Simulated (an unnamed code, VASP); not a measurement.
## TaS2: VASP beside the unnamed code

The input INCAR:

```
  PREC = Accurate
  ENCUT = 400
  EDIFF = 1E-6
  ISMEAR = 0
  SIGMA = 0.04
  LREAL = False
  LASPH = True
  NELM = 120
  ALGO = Normal
  ISIF = 2
  LWAVE = False
  LCHARG = False
  LDIPOL = True
  IDIPOL = 3
  DIPOL = 0.5 0.5 0.364
  GGA = PE
  IVDW = 12
  NBANDS = 18
  GGA_COMPAT = False
  NELMDL = -8
```

Contents of KPOINTS:

```
Automatic mesh
0
Gamma
  12 12 1
```

POSCAR

```
TaS2
1.0
    3.3015180130      0.0000000000      0.0000000000
   -1.6507590065      2.8591984703      0.0000000000
    0.0000000000      0.0000000000     25.9200000000
S Ta
2 1
Direct
    0.6666666667      0.3333333333      0.3034243534
    0.6666666667      0.3333333333      0.4243641033
    0.3333333333      0.6666666667      0.3639935383
```

Input for the unnamed code:

```yaml
crystal:
  lattice:
    - [3.301518013, 0.0, 0.0]
    - [-1.6507590065, 2.8591984703, 0.0]
    - [0.0, 0.0, 25.92]
  atoms:
    - { symbol: S, position: [0.6666666667, 0.3333333333, 0.3034243534] }
    - { symbol: Ta, position: [0.3333333333, 0.6666666667, 0.3639935383] }
    - { symbol: S, position: [0.6666666667, 0.3333333333, 0.4243641033] }
basis:
  ecutwfc: 420
kpoints:
  mp_grid: { grid: [12, 12, 1] }
hamiltonian:
  xc: pbe
  dispersion: d3bj
  pseudopotentials: { kind: paw, paw: { folder: soft_1 } }
scf:
  occupations: { method: gaussian, width: 0.04 }
  n_extra_bands: 7
  max_iter: 160
output:
  forces: true
  eigenvalues: true
  write_density: true
  write_potential: true
  elf: true
  volumetric_format: npy
efield:
  axis: 3
  dipole_correction: true
```

Alike in both runs: task single point; functional PBE; dispersion D3(BJ); k mesh 12 × 12 × 1; occupations gaussian, width 0.04 eV; no spin polarisation.

|  | VASP | unnamed code |
| --- | --- | --- |
| version | VASP 6.6.1 | unnamed code |
| potentials or method | VASP PAW PBE potentials, release 64 (S, Ta_pv), cutoff 400 eV | scalar-relativistic, plane waves, PAW |
| valence electrons in the cell | 23 | 25 |

The unnamed code gave:

```
gap on the k mesh at the Fermi level (eV) : none
rms of the force components (eV/Å)        : 0.040
```

Estimate VASP's values.

gap on the k mesh at the Fermi level (eV): none; rms of the force components (eV/Å): 0.042.

A gap of «none» marks a metal or a gap that the smearing closes. VASP's potentials hold 23 valence electrons a cell and the unnamed code's 25, so a difference there can come from the potentials and not from the codes.

Spin-orbit coupling is off throughout.

How long it took:

- unnamed code: 4.6 s of wall time on 2 threads of an Intel Xeon 6975P-C (Granite Rapids), started by `dft run input.yaml --threads 2 --pin off --max-ram 5120MiB --backend cpu --events-out ev --progress --plain --runs-dir out`.

Each time is that of a single run on a host shared with other jobs, which can slow it. A time includes anything else that the run computed. The unnamed code was a development build. These times show the scale of the cost.
